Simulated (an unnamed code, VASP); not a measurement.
# Two plane-wave programs on Ta2N

```
Ta N
1.0
     5.09638    0.00000    0.00000
    -2.54819    4.41360    0.00000
     0.00000    0.00000    5.14072
Ta N
6 3
Direct
  0.69083 0.69083 0.75260
  0.00000 0.30917 0.75260
  0.30917 0.00000 0.75260
  0.30917 0.30917 0.24740
  0.00000 0.69083 0.24740
  0.69083 0.00000 0.24740
  0.66667 0.33333 0.50000
  0.33333 0.66667 0.50000
  0.00000 0.00000 0.00000
```

Alike in both runs: task single point; functional LDA; k mesh 9 × 9 × 8; occupations gaussian, width 0.15 eV; no spin polarisation.

|  | VASP | unnamed code |
| --- | --- | --- |
| version | VASP 6.6.1 | unnamed code |
| potentials or method | VASP PAW LDA potentials, release 64 (Ta_pv, N), cutoff 520 eV | scalar-relativistic, plane waves, PAW |
| valence electrons in the cell | 81 | 93 |

|  | VASP | unnamed code | unnamed code less VASP |
| --- | --- | --- | --- |
| gap on the k mesh at the Fermi level (eV) | none | none | - |
| pressure (GPa) | 8.3 | 6.6 | -1.67 |
| traceless stress, the component that is largest in VASP (GPa) | -15.35 | -15.40 | -0.045 |
| rms of the force components (eV/Å) | 2.092 | 2.072 | -0.0201 |

LDA's correlation is that of Perdew and Zunger in VASP and of Perdew and Wang (1992) in the unnamed code. Atom by atom the forces differ by 0.021 eV/Å (rms over components). A gap of «none» marks a metal or a gap that the smearing closes. VASP's potentials hold 81 valence electrons a cell and the unnamed code's 93, so a difference there can come from the potentials and not from the codes.

Neither program's run includes spin-orbit coupling.

Time and hardware:

- unnamed code: 12 s of wall time on 4 threads of an AMD EPYC 7R43 (Zen 3), started by `dft run input.yaml --threads 4 --pin off --max-ram 8192MiB --backend cpu --events-out ev --progress --plain --runs-dir out`.

Each time is that of a single run on a host shared with other jobs, which can slow it. A run may also have computed things that aren't shown. The unnamed code was a development build.
